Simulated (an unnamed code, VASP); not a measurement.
**EuSb: VASP beside the unnamed code**

```
Eu Sb
1.0
     4.21608    0.00000    0.00000
    -2.10804    3.65124    0.00000
     0.00000    0.00000    4.40627
Eu Sb
1 1
Cartesian
  0.0000 0.0000 0.0000
  2.1080 1.2171 2.2031
```

Alike in both runs: task single point; functional PBE; k mesh 10 × 10 × 8; occupations gaussian, width 0.05 eV; no spin polarisation.

|  | VASP | unnamed code |
| --- | --- | --- |
| version | VASP 6.6.1 | unnamed code |
| potentials or method | VASP PAW PBE potentials, release 64 (Eu, Sb) | scalar-relativistic, plane waves, PAW |
| plane-wave cutoff (eV) | 690 | 420 |
| valence electrons in the cell | 22 | 32 |

VASP gave:

| Quantity | Value |
| --- | --- |
| gap on the k mesh at the Fermi level (eV) | none |
| pressure (GPa) | -2.9 |
| traceless stress, the component that is largest in VASP (GPa) | -2.81 |

**Question.** What did the unnamed code give for the same quantities?

**Answer.** gap on the k mesh at the Fermi level (eV): none; pressure (GPa): -2.9; traceless stress, the component that is largest in VASP (GPa): -2.82.

A gap of «none» marks a metal or a gap that the smearing closes. VASP's potentials hold 22 valence electrons a cell and the unnamed code's 32, so a difference there can come from the potentials and not from the codes. The unnamed code's warnings: negative dielectric reading.

Spin-orbit coupling is off throughout.

Run times:

- unnamed code: 42 s of wall time on 2 threads of an Arm Neoverse V1, started by `dft run input.yaml --threads 2 --pin off --max-ram 2662MiB --backend cpu --events-out ev --progress --plain --runs-dir out`.

Each run was timed once on a shared host, so it is rough. A run may also have computed things that aren't shown. The unnamed code was a development build. These times show the scale of the cost.
